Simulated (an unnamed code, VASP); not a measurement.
**One calculation of Li3B2H9, two programs**

```xyz
14
Lattice="4.7817 0.0000 0.0000 -2.3908 4.1411 0.0000 0.0000 0.0000 6.0249" Properties=species:S:1:pos:R:3 pbc="T T T"
Li    0.0000    2.7607    5.0208
Li    2.3909    1.3804    1.0042
Li    0.0000    0.0000    3.0125
B     0.0000    2.7607    2.0083
B     2.3909    1.3804    4.0166
H     2.3908    2.7607    5.0208
H     1.1954    0.6902    5.0208
H     3.5863    0.6902    5.0208
H     0.0000    1.3804    1.0042
H     1.1954    3.4509    1.0042
H    -1.1954    3.4509    1.0042
H     2.3908    0.0000    3.0125
H    -1.1954    2.0705    3.0125
H     1.1954    2.0705    3.0125
```

Alike in both runs: task single point; functional PBE; k mesh 6 × 6 × 4; occupations gaussian, width 0.1 eV; no spin polarisation.

|  | VASP | unnamed code |
| --- | --- | --- |
| version | VASP 6.6.1 | unnamed code |
| potentials or method | VASP PAW PBE potentials, release 64 (Li_sv, B, H) | scalar-relativistic, plane waves, PAW |
| plane-wave cutoff (eV) | 520 | 420 |
| valence electrons in the cell | 24 | 24 |

|  | VASP | unnamed code | unnamed code less VASP |
| --- | --- | --- | --- |
| gap on the k mesh at the Fermi level (eV) | none | none | - |
| rms of the force components (eV/Å) | 0.871 | 0.871 | -0.0004 |

Atom by atom the forces differ by 0.000 eV/Å (rms over components). A gap of «none» marks a metal or a gap that the smearing closes.

Noted on VASP's run: the cutoff is under 1.25 times that of the potentials, so the pressure is a little rough.

Cost of the runs:

|  | VASP | unnamed code |
| --- | --- | --- |
| wall time | not given | 4.4 s |
| run on | 1 core | 1 thread |
| processor | Intel Xeon 6975P-C (Granite Rapids) | Intel Xeon at 2.7 GHz |
| launch command | `mpirun -np 1 vasp_std > vasp.out` | `dft run input.yaml --threads 1 --pin off --max-ram 2560MiB --backend cpu --events-out ev --progress --plain --runs-dir out` |

Each run was timed once on a host shared with other jobs, which can slow it. A run may also have computed things that aren't shown. The unnamed code was a development build. These times show the scale of the cost.
